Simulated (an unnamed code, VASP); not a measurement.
## CsSnI3: VASP beside the unnamed code

```
Cs Sn I
1.0
     6.42957    0.00000    0.00000
     0.00000    6.28317    0.00000
     0.00000    0.00000    6.72299
Cs Sn I
1 1 3
Direct
  0.00000 0.00000 0.00000
  0.50000 0.50000 0.50000
  0.00000 0.50000 0.50000
  0.50000 0.00000 0.50000
  0.50000 0.50000 0.00000
```

Change from the starting cell: normal strain along x +0.0233, normal strain along z +0.0700.

Alike in both runs: task single point; functional PBE; k mesh 6 × 6 × 6; occupations gaussian, width 0.05 eV; no spin polarisation.

|  | VASP | unnamed code |
| --- | --- | --- |
| version | VASP 6.6.1 | unnamed code |
| potentials or method | VASP PAW PBE potentials, release 64 (Cs_sv, Sn_d, I) | scalar-relativistic, plane waves, PAW |
| plane-wave cutoff (eV) | 520 | 420 |
| valence electrons in the cell | 44 | 74 |

|  | VASP | unnamed code | unnamed code less VASP |
| --- | --- | --- | --- |
| gap on the k mesh at the Fermi level (eV) | 0.61 | 0.61 | +0.005 |
| least direct gap on the mesh (eV) | 0.61 | 0.61 | +0.005 |
| pressure (GPa) | -1.0 | -1.0 | +0.01 |
| traceless stress, the component that is largest in VASP (GPa) | -0.68 | -0.68 | +0.001 |

VASP's potentials hold 44 valence electrons a cell and the unnamed code's 74, so a difference there can come from the potentials and not from the codes.

Spin-orbit coupling is off throughout.

How long it took:

|  | VASP | unnamed code |
| --- | --- | --- |
| wall time | not given | 48 s |
| run on | 1 core | 1 thread |
| processor | Intel Xeon Platinum 8488C (Sapphire Rapids) | Arm Neoverse V1 |
| launch command | `mpirun -np 1 vasp_std > vasp.out` | `dft run input.yaml --threads 1 --pin off --max-ram 2048MiB --backend cpu --events-out ev --progress --plain --runs-dir out` |

Each time is that of a single run on a shared host, so it is rough. A time includes anything else that the run computed. The unnamed code was a development build. These times show the scale of the cost.
